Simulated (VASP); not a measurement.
Write the native input for VASP 6.6.1 that does the following.

* Task: single point
* Functional: PBE
* Potentials or basis: VASP PAW PBE potentials, release 64 (Fe)
* Cutoff: 520 eV
* k mesh: 5 × 5 × 5
* Occupations: fermi-dirac, width 0.03 eV
* Spin: collinear spin, ferromagnetic start
* Starting moments: [3.0] μB
* Dipole correction: no
* Further INCAR settings: ALGO = Normal; EDIFF = 1e-07; NBANDS = 14

The structure of Fe lies in POSCAR:

```
Fe
1.0
    2.3678415350      0.0000000000      0.0000000000
    0.0000000000      2.3678415350      0.0000000000
    0.0000000000      0.0000000000      2.3678415350
Fe
1
Direct
    0.0000000000      0.0000000000      0.0000000000
```

This isn't the form of Fe at room conditions, which is bcc.

These files were run (other wordings do the same):

INCAR

```
SYSTEM = Fe
ALGO = Normal
EDIFF = 1E-7
ENCUT = 520
GGA = PE
ISIF = 2
ISMEAR = -1
ISPIN = 2
LASPH = .True.
LCHARG = .True.
LELF = .True.
LMAXMIX = 4
LORBIT = 11
LREAL = .False.
LVHAR = .True.
LWAVE = .False.
MAGMOM = 3
NBANDS = 14
NELM = 150
PREC = Accurate
SIGMA = 0.03
```

KPOINTS

```
k-points
0
Gamma
  5 5 5
  0 0 0
```

Potentials or basis: VASP PAW PBE potentials, release 64 (Fe).

Run with:

```bash
$ cat potpaw_PBE.64/Fe/POTCAR > POTCAR
$ mpirun -np 1 vasp_std > vasp.out
```

It gave:

| Property | Result |
| --- | --- |
| Pressure | -9.7 GPa |
| Net moment | 1.70 μB per cell |
| Site moments | Fe +1.72 μB |
| Valence electrons inside the program's atomic spheres | Fe 7.18 |

Caveat: the k points lie up to 0.53 Å⁻¹ apart.

Wall time 5 s on 1 thread of AMD EPYC 7R13 Processor (Zen 3), on a shared host, peak memory 0.09 GiB.
